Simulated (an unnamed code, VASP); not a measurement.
Tc: VASP beside the unnamed code

Contents of POSCAR:

```
Tc
1.0
    2.7937391334      0.0000000000      0.0000000000
   -1.3968695667      2.4194490611      0.0000000000
    0.0000000000      0.0000000000      4.4842571930
Tc
2
Direct
    0.6666666667      0.3333333333      0.7500000000
    0.3333333333      0.6666666667      0.2500000000
```

Contents of INCAR.step1:

```
SYSTEM = Tc
ALGO = Normal
EDIFF = 1E-5
ENCUT = 620
GGA = PE
GGA_COMPAT = .False.
ISMEAR = -1
LASPH = .True.
LCHARG = .False.
LREAL = .False.
LWAVE = .True.
NBANDS = 22
NELM = 120
PREC = Accurate
SIGMA = 0.05
```

INCAR.step2

```
SYSTEM = Tc
ALGO = Normal
EDIFF = 1E-6
ENCUT = 620
GGA_COMPAT = .False.
ISIF = 2
ISMEAR = -1
ISTART = 1
LASPH = .True.
LCHARG = .False.
LMIXTAU = .True.
LREAL = .False.
LWAVE = .False.
METAGGA = R2SCAN
NBANDS = 22
NELM = 120
PREC = Accurate
SIGMA = 0.05
```

Contents of KPOINTS:

```
k-points
0
Gamma
  11 11 6
  0 0 0
```

Contents of input.yaml:

```yaml
crystal:
  lattice:
    - [2.7937391334, 0.0, 0.0]
    - [-1.3968695667, 2.4194490611, 0.0]
    - [0.0, 0.0, 4.484257193]
  atoms:
    - { symbol: Tc, position: [0.6666666667, 0.3333333333, 0.75] }
    - { symbol: Tc, position: [0.3333333333, 0.6666666667, 0.25] }
hamiltonian:
  xc: r2scan
  pseudopotentials: { kind: paw }
kpoints:
  mp_grid: { grid: [11, 11, 6] }
scf:
  occupations: { method: fermi_dirac, width: 0.05 }
output:
  forces: true
  stress: true
  eigenvalues: true
```

Alike in both runs: task single point; functional r2SCAN; k mesh 11 × 11 × 6; occupations fermi-dirac, width 0.05 eV; no spin polarisation.

|  | VASP | unnamed code |
| --- | --- | --- |
| version | VASP 6.6.1 | unnamed code |
| potentials or method | VASP PAW PBE potentials, release 64 (Tc_sv) | unnamed-code PAW earlier set |
| plane-wave cutoff (eV) | 620 | 500 |
| valence electrons in the cell | 30 | 30 |

VASP gave:

| Quantity | Value |
| --- | --- |
| gap on the k mesh at the Fermi level (eV) | none |
| pressure (GPa) | -17.9 |
| traceless stress, the component that is largest in VASP (GPa) | 0.04 |

**Question.** Estimate the unnamed code's values.

**Answer.** gap on the k mesh at the Fermi level (eV): none; pressure (GPa): -18.0; traceless stress, the component that is largest in VASP (GPa): 0.07.

VASP's potentials were made for PBE, not for r2SCAN. A gap of «none» marks a metal or a gap that the smearing closes.

Time and hardware:

|  | VASP | unnamed code |
| --- | --- | --- |
| wall time | not given | 1.3 s |
| run on | 1 core | 2 threads |
| processor | AMD EPYC 9R45 (Zen 5) | Intel Xeon 6975P-C (Granite Rapids) |
| launch command | `mpirun -np 1 vasp_std > vasp.out` | `dft run input.yaml --threads 2 --pin off --max-ram 5632MiB --backend cpu --events-out ev --progress --plain --runs-dir out` |

Each time is that of a single run on a host shared with other jobs, which can slow it. A time includes anything else that the run computed. The unnamed code was a development build.
